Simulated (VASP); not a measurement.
# SrO (P6_3/mmc) in VASP: vibrations by perturbation theory with PBEsol

Aim: the vibrations by perturbation theory of SrO with PBEsol.

Everything below comes from runs of VASP 6.6.1. Logs are shortened: lines on timing, memory, paths and dates and some standing lists are left out, and cuts for length are marked.

## (1) The cell of the first run

Symmetry: P6_3/mmc, No. 194, hexagonal system. The conventional cell has a = 3.537 Å, b = 3.537 Å, c = 6.213 Å, α = 90.00°, β = 90.00°, γ = 120.00°. Sr (site symmetry -3m) has 6 O at 2.57 Å and 2 Sr at 3.11 Å within 3.4 Å. O (site symmetry -6m2) has 6 Sr at 2.57 Å within 3.4 Å.

## (2) Vibrations by perturbation theory, PBEsol

File INCAR:

```
PREC     = Accurate       # precision mode
ENCUT    = 800            # plane-wave cutoff, eV
EDIFF    = 1E-8           # SCF threshold, eV
ISMEAR   = 0              # smearing method
SIGMA    = 0.01           # smearing width, eV
LREAL    = False          # projectors in reciprocal space
LASPH    = True           # aspherical terms in the spheres
NELM     = 120            # most SCF steps
ALGO     = Normal         # electronic algorithm
ISIF     = 2              # what is computed and relaxed
LWAVE    = False          # write WAVECAR
LCHARG   = False          # write CHGCAR
GGA      = PS             # functional
NBANDS   = 24             # bands
IBRION   = 8              # ionic algorithm
NSW      = 1              # ionic steps
LEPSILON = True           # dielectric tensor by DFPT
GGA_COMPAT= False        
KPAR     = 8
```

File KPOINTS:

```
Automatic mesh
0
Gamma
  9 9 4
```

File POSCAR:

```
SrO
1.0
    3.5367300927      0.0000000000      0.0000000000
   -1.7683650464      3.0628981066      0.0000000000
    0.0000000000      0.0000000000      6.2133148074
Sr O
2 2
Direct
    0.0000000000      0.0000000000      0.0000000000
    0.0000000000      0.0000000000      0.5000000000
    0.3333333333      0.6666666667      0.2500000000
    0.6666666667      0.3333333333      0.7500000000
```

Potentials or basis: VASP PAW PBE potentials, release 64 (Sr_sv, O).

On the command line:

```sh
$ cat potpaw_PBE.64/Sr_sv/POTCAR potpaw_PBE.64/O/POTCAR > POTCAR
$ mpirun -np 8 vasp_std > vasp.out
```

OUTCAR:

```text
PREC = Accurate
   ENCUT = 800
   EDIFF = 1E-8
   ISMEAR = 0
   LREAL = False
   LASPH = True
   NELM = 120
   ISIF = 2
   GGA = PS
   IBRION = 8
   NSW = 1
   LEPSILON = True

 ion  position               nearest neighbor table
   1  0.000  0.000  0.000-   3 2.57   4 2.57   4 2.57   3 2.57   4 2.57   3 2.57   2 3.11   2 3.11
                             2 4.71   2 4.71   2 4.71   2 4.71   2 4.71   2 4.71   2 4.71   2 4.71
   2  0.000  0.000  0.500-   3 2.57   4 2.57   4 2.57   3 2.57   4 2.57   3 2.57   1 3.11   1 3.11
                             1 4.71   1 4.71   1 4.71   1 4.71   1 4.71   1 4.71   1 4.71   1 4.71
   3  0.333  0.667  0.250-   1 2.57   2 2.57   1 2.57   2 2.57   1 2.57   2 2.57
   4  0.667  0.333  0.750-   1 2.57   2 2.57   1 2.57   2 2.57   1 2.57   2 2.57

  LATTYP: Found a hexagonal cell.
 ALAT       =     3.5367300927
 C/A-ratio  =     1.7567964319

  Lattice vectors:

 A1 = (   3.5367300927,   0.0000000000,   0.0000000000)
 A2 = (  -1.7683650464,   3.0628981066,   0.0000000000)
 A3 = (   0.0000000000,   0.0000000000,   6.2133148074)

Analysis of symmetry for initial positions (statically):
=====================================================================
 Subroutine PRICEL returns:
 Original cell was already a primitive cell.

 Routine SETGRP: Setting up the symmetry group for a
 hexagonal supercell.

 Subroutine GETGRP returns: Found 24 space group operations
 (whereof 12 operations were pure point group operations)
 out of a pool of 24 trial point group operations.

The static configuration has the point symmetry D_3d.
 The point group associated with its full space group is D_6h.

Analysis of symmetry for dynamics (positions and initial velocities):
=====================================================================
 Subroutine PRICEL returns:
 Original cell was already a primitive cell.

 Routine SETGRP: Setting up the symmetry group for a
 hexagonal supercell.

 Subroutine GETGRP returns: Found 24 space group operations
 (whereof 12 operations were pure point group operations)
 out of a pool of 24 trial point group operations.

The dynamic configuration has the point symmetry D_3d.
 The point group associated with its full space group is D_6h.

 Subroutine INISYM returns: Found 24 space group operations
 (whereof 12 operations are pure point group operations),
 and found     1 'primitive' translations

----------------------------------------------------------------------------------------

                                     Primitive cell

  volume of cell :      67.3066

  direct lattice vectors                    reciprocal lattice vectors
     3.536730093  0.000000000  0.000000000     0.282747050  0.163244085  0.000000000
    -1.768365046  3.062898107  0.000000000     0.000000000  0.326488171  0.000000000
     0.000000000  0.000000000  6.213314807     0.000000000  0.000000000  0.160944686

  length of vectors
     3.536730093  3.536730093  6.213314807     0.326488171  0.326488171  0.160944686

  position of ions in fractional coordinates (direct lattice)
     0.000000000  0.000000000  0.000000000
     0.000000000  0.000000000  0.500000000
     0.333333333  0.666666667  0.250000000
[... 847 lines left out ...]

[... ionic steps 4 to 9 ...]

--------------------------------------- Ionic step       10  -------------------------------------------

------------------------ aborting loop because EDIFF is reached ----------------------------------------

[... ionic steps 11 to 11 ...]

--------------------------------------- Ionic step       12  -------------------------------------------

 Free energy of the ion-electron system (eV)
  ---------------------------------------------------
  ---------------------------------------------------
  free energy    TOTEN  =        -0.37869693 eV

  energy without entropy =       -0.37869693

------------------------ aborting loop because EDIFF is reached ----------------------------------------

 INTERNAL STRAIN TENSOR  FOR ION    3  DIRECTION 3   (eV/Angst):
 -----------------------------------------------------------------------------
     0.00044 -0.00000 -0.00000
     0.00000  0.00044  0.00000
    -0.00000  0.00000 -0.00586

 MACROSCOPIC STATIC DIELECTRIC TENSOR (including local field effects in DFT)
 ------------------------------------------------------
           3.865759    -0.000000     0.000000
          -0.000000     3.865759     0.000000
          -0.000000     0.000000     4.034052
 ------------------------------------------------------

 PIEZOELECTRIC TENSOR (including local field effects)  for field in x, y, z        (e  Angst)
          XX          YY          ZZ          XY          YZ          ZX
  --------------------------------------------------------------------------------
  x     0.00000     0.00000     0.00000     0.00000     0.00000     0.00000
  y     0.00000     0.00000     0.00000     0.00000     0.00000     0.00000
  z     0.00000     0.00000     0.00000     0.00000     0.00000     0.00000

 PIEZOELECTRIC TENSOR (including local field effects)  for field in x, y, z        (C/m^2)
          XX          YY          ZZ          XY          YZ          ZX
  --------------------------------------------------------------------------------
  x     0.00000     0.00000     0.00000     0.00000     0.00000     0.00000
  y     0.00000     0.00000     0.00000     0.00000     0.00000     0.00000
  z     0.00000     0.00000     0.00000     0.00000     0.00000     0.00000

 BORN EFFECTIVE CHARGES (including local field effects) (in |e|, cummulative output)
 ---------------------------------------------------------------------------------
 ion    1
    1     2.43656    -0.00000    -0.00000
    2    -0.00000     2.43656    -0.00000
    3     0.00000    -0.00000     2.56223
 ion    2
    1     2.43656    -0.00000     0.00000
    2    -0.00000     2.43656     0.00000
    3     0.00000     0.00000     2.56223
 ion    3
    1    -2.43656     0.00000     0.00000
    2     0.00000    -2.43656     0.00000
    3     0.00000     0.00000    -2.56223
 ion    4
    1    -2.43656     0.00000     0.00000
    2     0.00000    -2.43656     0.00000
    3    -0.00000    -0.00000    -2.56223

 INTERNAL STRAIN TENSOR FOR ION    4 for displacements in x,y,z  (eV/Angst):
          X           Y           Z          XY          YZ          ZX
  --------------------------------------------------------------------------------
  x     0.00000    -0.00000     0.00000    -2.14125     0.00000     0.00000
  y    -2.14125     2.14125    -0.00000    -0.00000     0.00000     0.00000
  z    -0.00000    -0.00000     0.00000    -0.00000    -0.00000     0.00000

 SECOND DERIVATIVES (NOT SYMMETRIZED)
 ------------------------------------
               1X          1Y          1Z          2X          2Y          2Z          3X          3Y          3Z          4X          4Y          4Z
  1X    -1.247294    0.000000    0.000000   -0.837398    0.000000    0.000000    1.042346   -0.000000    0.000000    1.042346   -0.000000    0.000000
  1Y     0.000000   -1.247294    0.000000    0.000000   -0.837398    0.000000   -0.000000    1.042346    0.000000   -0.000000    1.042346    0.000000
  1Z     0.000000    0.000000  -10.751836    0.000000   -0.000000    8.609128    0.000000   -0.000000    1.071354   -0.000000   -0.000000    1.071354
  2X    -0.837398    0.000000    0.000000   -1.247294    0.000000    0.000000    1.042346   -0.000000    0.000000    1.042346   -0.000000    0.000000
  2Y     0.000000   -0.837398    0.000000    0.000000   -1.247294    0.000000   -0.000000    1.042346    0.000000   -0.000000    1.042346    0.000000
  2Z     0.000000   -0.000000    8.609128    0.000000    0.000000  -10.751836   -0.000000    0.000000    1.071354    0.000000    0.000000    1.071354
  3X     1.035942   -0.000000    0.000000    1.035942   -0.000000   -0.000000   -3.099894    0.000000    0.000000    1.028010   -0.000000    0.000000
  3Y    -0.000000    1.035942    0.000000   -0.000000    1.035942   -0.000000    0.000000   -3.099894    0.000000   -0.000000    1.028010    0.000000
  3Z     0.000000    0.000000    1.062259   -0.000000   -0.000000    1.062259    0.000000   -0.000000   -6.540189    0.000000    0.000000    4.415670
  4X     1.035942   -0.000000    0.000000    1.035942   -0.000000   -0.000000    1.028010   -0.000000    0.000000   -3.099894    0.000000    0.000000
  4Y    -0.000000    1.035942    0.000000   -0.000000    1.035942   -0.000000   -0.000000    1.028010    0.000000    0.000000   -3.099894    0.000000
  4Z     0.000000    0.000000    1.062259   -0.000000   -0.000000    1.062259    0.000000    0.000000    4.415670    0.000000   -0.000000   -6.540189

 Eigenvectors and eigenvalues of the dynamical matrix
 ----------------------------------------------------

   1 f  =   12.936415 THz    81.281895 2PiTHz  431.512370 cm-1    53.500691 meV
             X         Y         Z           dx          dy          dz
      0.000000  0.000000  0.000000    -0.000000    0.000000   -0.000000
      0.000000  0.000000  3.106657    -0.000000    0.000000   -0.000000
     -0.000000  2.041932  1.553329    -0.000000    0.000000   -0.707107
      1.768365  1.020966  4.659986     0.000000   -0.000000    0.707107
[... 71 lines left out ...]
  12 f/i=    0.009576 THz     0.060170 2PiTHz    0.319432 cm-1     0.039604 meV
             X         Y         Z           dx          dy          dz
      0.000000  0.000000  0.000000     0.000000    0.000000   -0.649797
      0.000000  0.000000  3.106657     0.000000    0.000000   -0.649797
     -0.000000  2.041932  1.553329     0.000000    0.000000   -0.278862
      1.768365  1.020966  4.659986     0.000000    0.000000   -0.278862

--------------------------------------------------------------------------------------------------------

 MACROSCOPIC STATIC DIELECTRIC TENSOR IONIC CONTRIBUTION
 ------------------------------------------------------
          15.359804    -0.000000     0.000000
          -0.000000    15.359804     0.000000
           0.000000     0.000000    16.544549
 ------------------------------------------------------

 ELASTIC MODULI CONTR FROM IONIC RELAXATION (kBar)
 Direction    XX          YY          ZZ          XY          YZ          ZX
 --------------------------------------------------------------------------------
 XX         -52.8797     52.8797     -0.0000      0.0000     -0.0000      0.0000
 YY          52.8797    -52.8797      0.0000      0.0000      0.0000     -0.0000
 ZZ          -0.0000      0.0000     -0.0000      0.0000     -0.0000      0.0000
 XY           0.0000      0.0000      0.0000    -52.8797     -0.0000      0.0000
 YZ          -0.0000      0.0000     -0.0000     -0.0000     -0.0000      0.0000
 ZX           0.0000     -0.0000      0.0000      0.0000      0.0000     -0.0000
 --------------------------------------------------------------------------------

 PIEZOELECTRIC TENSOR IONIC CONTR  for field in x, y, z        (C/m^2)
          XX          YY          ZZ          XY          YZ          ZX
  --------------------------------------------------------------------------------
  x    -0.00000     0.00000    -0.00000     0.00000    -0.00000     0.00000
  y     0.00000    -0.00000     0.00000     0.00000     0.00000    -0.00000
  z    -0.00000     0.00000    -0.00000     0.00000    -0.00000     0.00000
```

Wall time 12 min (8 MPI ranks of AMD EPYC 7R13 (Zen 3), shared host); peak memory 0.99 GiB.

Results:

```yaml
Electronic_dielectric_tensor_diagonal: 3.87, 3.87, 4.03
Born_charges_mean_of_the_diagonal: Sr +2.48; O -2.48 e
Highest_phonon_frequency_at_Γ_LO-TO_splitting_left_out: 432 cm⁻¹
```

Phonon frequencies in cm⁻¹ (negative: imaginary):
```csv
q point,frequencies
"(0.000, 0.000, 0.000)",0 0 0 36 36 204 204 207 245 265 265 432
```

Electronic dielectric tensor:
```
3.87 0.00 0.00
0.00 3.87 0.00
0.00 0.00 4.03
```

Born effective charge tensors (e):
atom 1, Sr
```
2.44 0.00 0.00
0.00 2.44 0.00
0.00 0.00 2.56
```
atom 2, Sr
```
2.44 0.00 0.00
0.00 2.44 0.00
0.00 0.00 2.56
```
atom 3, O
```
-2.44  0.00  0.00
 0.00 -2.44  0.00
 0.00  0.00 -2.56
```
atom 4, O
```
-2.44  0.00  0.00
 0.00 -2.44  0.00
 0.00  0.00 -2.56
```
